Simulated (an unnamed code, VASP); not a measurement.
# One calculation of TaSi2, two programs

```xyz
3
Lattice="2.1068 1.2164 3.3430 -2.1068 1.2164 3.3430 0.0000 -2.4328 3.3430" Properties=species:S:1:pos:R:3 pbc="T T T"
Ta    0.0000    0.0000    5.0145
Si    0.0000    0.0000    2.5217
Si    0.0000    0.0000    7.5072
```

Alike in both runs: task relaxation of cell and atoms; functional PBE; k mesh 6 × 6 × 6; occupations gaussian, width 0.1 eV; no spin polarisation.

|  | VASP | unnamed code |
| --- | --- | --- |
| version | VASP 6.6.1 | unnamed code |
| potentials or method | VASP PAW PBE potentials, release 64 (Ta_pv, Si) | scalar-relativistic, plane waves, PAW |
| plane-wave cutoff (eV) | 600 | 420 |
| valence electrons in the cell | 19 | 21 |

```csv
,VASP,unnamed code,unnamed code less VASP
"gap on the k mesh at the Fermi level, each at its own relaxed structure (eV)",none,none,-
relaxed volume (Å³/atom),18.54,17.48,-1.059
relaxed length of the cell vector where the two differ most in proportion (Å),4.280,3.936,-0.3442
```

A gap of «none» marks a metal or a gap that the smearing closes. VASP's potentials hold 19 valence electrons a cell and the unnamed code's 21, so a difference there can come from the potentials and not from the codes.

Neither program's run includes spin-orbit coupling.

Time and hardware:

|  | VASP | unnamed code |
| --- | --- | --- |
| wall time | not given | 8.1 s |
| run on | 1 core | 1 thread |
| processor | Intel Xeon 8259CL | Intel Xeon 6975P-C (Granite Rapids) |
| launch command | `mpirun -np 1 vasp_std > vasp.out` | `dft run input.yaml --threads 1 --pin off --max-ram 2560MiB --backend cpu --events-out ev --progress --plain --runs-dir out` |

Each time is that of a single run on a host shared with other jobs, which can slow it. The unnamed code's time covers its whole relaxation, of 10 steps. The unnamed code was a development build. These times show the scale of the cost.
